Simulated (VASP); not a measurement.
# Si2Sb5Se (P-3m1) in VASP: single point with PBE

Aim: the single point of Si2Sb5Se with PBE.

Program: VASP 6.6.1. These are calculated values, not measurements. Logs are shortened: lines on timing, memory, paths and dates and some standing lists are left out, and cuts for length are marked.

### Step 1. The cell of the first run

It takes space group P-3m1 (No. 164, trigonal). Conventional cell: a = 6.283 Å, b = 6.283 Å, c = 8.072 Å, α = 90.00°, β = 90.00°, γ = 120.00°. Within 3.3 Å of Si (site symmetry 3m) lie 4 Sb at 2.50 to 2.74 Å. Sb (site symmetry 3m) has 1 Si at 2.50 Å within 3.3 Å. Within 3.6 Å of Sb (site symmetry 2/m) lie 2 Si at 2.74 Å and 2 Se at 3.14 Å and 4 Sb at 3.14 Å. Se (site symmetry -3m) has 6 Sb at 3.14 Å and 6 Si at 4.17 Å within 4.2 Å.

The cell was generated, and may not be a known phase.

### Step 2. Single point, PBE

The input, INCAR:

```
SYSTEM = Si2Sb5Se
ALGO = Normal
EDIFF = 1E-6
ENCUT = 500
GGA = PE
GGA_COMPAT = .False.
ISIF = 2
ISMEAR = 0
LASPH = .True.
LCHARG = .True.
LELF = .True.
LREAL = .False.
LVHAR = .True.
LWAVE = .False.
NBANDS = 30
NELM = 120
PREC = Accurate
SIGMA = 0.2
```

The input, KPOINTS:

```
k-points
0
Gamma
  3 3 3
  0 0 0
```

The input, POSCAR:

```
Si2Sb5Se
1.0
    6.2825952827     -0.0000000031      0.0000000000
   -3.1412976387      5.4408871181      0.0000000000
    0.0000000000      0.0000000000      8.0723156287
Si Sb Se
2 5 1
Direct
    0.3333333333      0.6666666667      0.7457631578
    0.6666666667      0.3333333333      0.2542368422
    0.3333333333      0.6666666667      0.4363059079
    0.6666666667      0.3333333333      0.5636940921
    0.5000000000      0.0000000000      0.0000000000
    0.0000000000      0.5000000000      0.0000000000
    0.5000000000      0.5000000000      0.0000000000
    0.0000000000      0.0000000000      0.0000000000
```

Potentials or basis: VASP PAW PBE potentials, release 64 (Si, Sb, Se).

Launch:

```sh
$ cat potpaw_PBE.64/Si/POTCAR potpaw_PBE.64/Sb/POTCAR potpaw_PBE.64/Se/POTCAR > POTCAR
$ mpirun -np 1 vasp_std > vasp.out
```

OUTCAR:

```text
SYSTEM = Si2Sb5Se
   EDIFF = 1E-6
   ENCUT = 500
   GGA = PE
   ISIF = 2
   ISMEAR = 0
   LASPH = .True.
   LREAL = .False.
   NELM = 120
   PREC = Accurate

 ion  position               nearest neighbor table
   1  0.333  0.667  0.746-   3 2.50   6 2.74   5 2.74   7 2.74
   2  0.667  0.333  0.254-   4 2.50   6 2.74   5 2.74   7 2.74
   3  0.333  0.667  0.436-   1 2.50   4 3.77   4 3.77   4 3.77
   4  0.667  0.333  0.564-   2 2.50   3 3.77   3 3.77   3 3.77
   5  0.500  0.000  0.000-   1 2.74   2 2.74   8 3.14   8 3.14   6 3.14   6 3.14   7 3.14   7 3.14

   6  0.000  0.500  0.000-   1 2.74   2 2.74   7 3.14   7 3.14   5 3.14   5 3.14   8 3.14   8 3.14

   7  0.500  0.500  0.000-   1 2.74   2 2.74   6 3.14   6 3.14   8 3.14   8 3.14   5 3.14   5 3.14

   8  0.000  0.000  0.000-   5 3.14   5 3.14   7 3.14   7 3.14   6 3.14   6 3.14

  LATTYP: Found a hexagonal cell.
 ALAT       =     6.2825952827
 C/A-ratio  =     1.2848695906

  Lattice vectors:

 A1 = (   6.2825952827,  -0.0000000031,   0.0000000000)
 A2 = (  -3.1412976387,   5.4408871181,   0.0000000000)
 A3 = (   0.0000000000,   0.0000000000,   8.0723156287)

Analysis of symmetry for initial positions (statically):
=====================================================================
 Subroutine PRICEL returns:
 Original cell was already a primitive cell.

 Routine SETGRP: Setting up the symmetry group for a
 hexagonal supercell.

 Subroutine GETGRP returns: Found 12 space group operations
 (whereof 12 operations were pure point group operations)
 out of a pool of 24 trial point group operations.

The static configuration has the point symmetry D_3d.

Analysis of symmetry for dynamics (positions and initial velocities):
=====================================================================
 Subroutine PRICEL returns:
 Original cell was already a primitive cell.

 Routine SETGRP: Setting up the symmetry group for a
 hexagonal supercell.

 Subroutine GETGRP returns: Found 12 space group operations
 (whereof 12 operations were pure point group operations)
 out of a pool of 24 trial point group operations.

The dynamic configuration has the point symmetry D_3d.

 Subroutine INISYM returns: Found 12 space group operations
 (whereof 12 operations are pure point group operations),
 and found     1 'primitive' translations

[... 90 lines left out ...]
   EDIFFG = 0.1E-04   stopping-criterion for IOM
   NSW    =      0    number of steps for IOM
   IBRION =     -1    ionic relax: 0-MD 1-quasi-New 2-CG
   NFREE  =      0    steps in history (QN), initial steepest desc. (CG)
   ISIF   =      2    stress and relaxation
   ISYM   =      2    0-nonsym 1-usesym 2-fastsym
   POTIM  = 0.5000    time-step for ionic-motion
   TEBEG  =    0.0;   TEEND  =   0.0 temperature during run
   PSTRESS=    0.0 pullay stress
   NELECT =      39.0000    total number of electrons
   NUPDOWN=      -1.0000    fix difference up-down
   EMIN   =  10.00;   EMAX   =-10.00  energy-range for DOS
   EFERMI =   0.00;   METHOD = LEGACY
   ISMEAR =     0;   SIGMA  =   0.20  broadening in eV -4-tet -1-fermi 0-gaus
   EFERMI_NEDOS =   21; number of points for ismear=-14 and -15
   IALGO  =     38    algorithm
   IMIX   =      4    mixing-type and parameters
     AMIX     =   0.40;   BMIX     =  1.00
     AMIX_MAG =   1.60;   BMIX_MAG =  1.00
  volume/ion in A,a.u.               =      34.49       232.76
  Fermi-wavevector in a.u.,A,eV,Ry     =   0.852761  1.611485  9.894177  0.727202
  Thomas-Fermi vector in A             =   1.969099
   LORBIT       =      0    0 simple, 1 ext, 2 COOP (PROOUT), +10 PAW based schemes
   GGA     = PE    functional components
   LHFCALC =     F    Hartree Fock is set to
   AEXX    =    0.0000 exact exchange contribution
   IVDW    =     0    specifies the selected vdW correction
   LEPSILON=     F    determine dielectric tensor
   LRPA    =     F    only Hartree local field effects (RPA)
 non-spin polarized calculation
 Gauss-broadening in eV      SIGMA  =   0.20
  energy-cutoff  :      500.00
  volume of cell :      275.94
 maximum number of plane-waves:      7109
 NGX is ok and might be reduce to    48

 number of electron      39.0000000 magnetization

 Free energy of the ion-electron system (eV)
  ---------------------------------------------------
  ext. energy  EPLUGINS =         0.00000000
  ---------------------------------------------------
  free energy    TOTEN  =       -29.95374909 eV

  energy without entropy =      -29.80918492  energy(sigma->0) =      -29.88146701

 E-fermi :   3.9487     XC(G=0):  -8.2302

 val. band max:        3.9003396165   @ k =   0.3333   0.0000   0.0000
 cond. band min:       3.9491451291   @ k =   0.3333   0.0000   0.3333
 fundamental gap:      0.0488055126
 Fermi energy:         3.9486810460

 k-point     1 :       0.0000    0.0000    0.0000
  band No.  band energies     occupation
      1      -9.1329      2.00000
      2      -7.0232      2.00000
      3      -5.8240      2.00000
      4      -5.2614      2.00000
      5      -4.2060      2.00000
      6      -4.2060      2.00000
[... 220 lines left out ...]
     29       7.2791      0.00000
     30       8.0949      0.00000

------------------------ aborting loop because EDIFF is reached ----------------------------------------

  FORCE on cell =-STRESS in cart. coord.  units (eV):
  Direction    XX          YY          ZZ          XY          YZ          ZX
  --------------------------------------------------------------------------------------
  -------------------------------------------------------------------------------------
  Total       -0.2128216     -0.2128216      1.1732387      0.0000000      0.0000000      0.0000000
  in kB       -1.2357177     -1.2357177      6.8122416      0.0000000      0.0000000      0.0000000
  external PRESSURE =       1.4469354 kB  Pullay stress =       0.0000000 kB

 VOLUME and BASIS-vectors are now :
 -----------------------------------------------------------------------------
  energy-cutoff  :      500.00
  volume of cell :      275.94
      direct lattice vectors                 reciprocal lattice vectors
     6.282595283 -0.000000003  0.000000000     0.159169890  0.091896779  0.000000000
    -3.141297639  5.440887118  0.000000000     0.000000000  0.183793558  0.000000000
     0.000000000  0.000000000  8.072315629     0.000000000  0.000000000  0.123880191

 POSITION                                       TOTAL-FORCE (eV/Angst)
 -----------------------------------------------------------------------------------
      0.00000      3.62726      6.02004         0.000000     -0.000000     -0.014952
      3.14130      1.81363      2.05228        -0.000000      0.000000      0.014952
      0.00000      3.62726      3.52200        -0.000000     -0.000000     -0.026414
      3.14130      1.81363      4.55032         0.000000      0.000000      0.026414
      3.14130     -0.00000      0.00000         0.000000      0.000000      0.000000
     -1.57065      2.72044      0.00000         0.000000      0.000000      0.000000
      1.57065      2.72044      0.00000         0.000000      0.000000      0.000000
      0.00000      0.00000      0.00000         0.000000      0.000000      0.000000
 -----------------------------------------------------------------------------------
    total drift:                               -0.000000      0.000000      0.000000

  FREE ENERGIE OF THE ION-ELECTRON SYSTEM (eV)
  ---------------------------------------------------
  free  energy   TOTEN  =       -29.9537490876 eV

  energy  without entropy=      -29.8091849246  energy(sigma->0) =      -29.88146701
```

OSZICAR:

```text
N       E                     dE             d eps       ncg     rms          rms(c)
DAV:   1     0.168271490760E+03    0.16827E+03   -0.12509E+04   420   0.968E+02
DAV:   2    -0.151594143726E+02   -0.18343E+03   -0.17785E+03   516   0.162E+02
DAV:   3    -0.301319393618E+02   -0.14973E+02   -0.14436E+02   526   0.468E+01
DAV:   4    -0.305179081799E+02   -0.38597E+00   -0.38390E+00   488   0.822E+00
DAV:   5    -0.305283590253E+02   -0.10451E-01   -0.10448E-01   554   0.153E+00    0.655E+00
DAV:   6    -0.299903077642E+02    0.53805E+00   -0.13690E+00   532   0.416E+00    0.386E+00
DAV:   7    -0.299702001430E+02    0.20108E-01   -0.50939E-01   474   0.248E+00    0.180E+00
DAV:   8    -0.299525535458E+02    0.17647E-01   -0.84673E-02   480   0.105E+00    0.592E-01
DAV:   9    -0.299529575483E+02   -0.40400E-03   -0.13220E-02   510   0.451E-01    0.171E-01
DAV:  10    -0.299534007731E+02   -0.44322E-03   -0.18317E-03   512   0.192E-01    0.800E-02
DAV:  11    -0.299536258365E+02   -0.22506E-03   -0.32193E-04   456   0.781E-02    0.382E-02
DAV:  12    -0.299537249672E+02   -0.99131E-04   -0.10927E-04   474   0.417E-02    0.124E-02
DAV:  13    -0.299537432932E+02   -0.18326E-04   -0.28906E-05   462   0.197E-02    0.400E-03
DAV:  14    -0.299537465143E+02   -0.32211E-05   -0.29250E-06   446   0.701E-03    0.278E-03
DAV:  15    -0.299537487742E+02   -0.22600E-05   -0.19901E-06   382   0.533E-03    0.933E-04
DAV:  16    -0.299537490876E+02   -0.31339E-06   -0.43886E-07   330   0.264E-03
   1 F= -.29953749E+02 E0= -.29881467E+02  d E =-.144564E+00
```

Wall time 89 s (1 thread of Intel Xeon (Emerald Rapids), shared host); peak memory 0.37 GiB.

Results:

```yaml
Free_energy: -29.9537 eV
Pressure: 0.1 GPa
Largest_force: 0.026 eV/Å
Band_gap_on_the_k_mesh: zero (an odd number of electrons rules out a gap without spin polarisation)
```

Forces in eV/Å, atoms in the order of the input:
```
Si   0.000  0.000 -0.015
Si   0.000  0.000  0.015
Sb   0.000  0.000 -0.026
Sb   0.000  0.000  0.026
Sb   0.000  0.000  0.000
Sb   0.000  0.000  0.000
Sb   0.000  0.000  0.000
Se   0.000  0.000  0.000
```

Levels at points of the mesh, in eV from the Fermi level:
```csv
k point,band 18,band 19,band 20,band 21,band 22,band 23
"(0.00, 0.00, 0.00)",-0.72,0.11,0.11,1.34,1.34,1.57
```

Caveat: the k points lie up to 0.38 Å⁻¹ apart, too coarse for converged energies and pressures of a metal; spin-orbit coupling is left out, which moves the levels of the heavy elements; an odd number of electrons without spin polarisation forces a metal; a magnetic or distorted state may lie lower.

The gap in the log of VASP goes by the Fermi energy; the results here count the filled bands.